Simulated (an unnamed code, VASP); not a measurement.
**One calculation of H2O, two programs**

```
CELL_PARAMETERS angstrom
8.10979 0.00000 0.00000
0.00000 8.12276 0.00000
0.00000 0.00000 27.47629
ATOMIC_POSITIONS crystal
O 0.97088 0.96655 0.70276
H 0.01482 0.03726 0.67705
H 0.05839 0.88739 0.70857
```

Alike in both runs: task single point; functional PBE; dispersion D3(BJ); k mesh 2 × 2 × 1; occupations gaussian, width 0.05 eV; no spin polarisation.

|  | VASP | unnamed code |
| --- | --- | --- |
| version | VASP 6.6.1 | unnamed code |
| potentials or method | VASP PAW PBE potentials, release 64 (O, H), cutoff 520 eV | scalar-relativistic, plane waves, PAW |
| valence electrons in the cell | 8 | 8 |

|  | VASP | unnamed code | unnamed code less VASP |
| --- | --- | --- | --- |
| gap on the k mesh at the Fermi level (eV) | 6.04 | 6.05 | +0.010 |
| rms of the force components (eV/Å) | 0.151 | 0.185 | +0.0344 |

Atom by atom the forces differ by 0.065 eV/Å (rms over components).

Cost of the runs:

- unnamed code: 1.6 s of wall time on 4 threads of an Intel Xeon 6975P-C (Granite Rapids), started by `dft run input.yaml --threads 4 --pin off --max-ram 10240MiB --backend cpu --events-out ev --progress --plain --runs-dir out`.

Each run was timed once on a host shared with other jobs, which can slow it. A run may also have computed things that aren't shown. The unnamed code was a development build. These times show the scale of the cost.
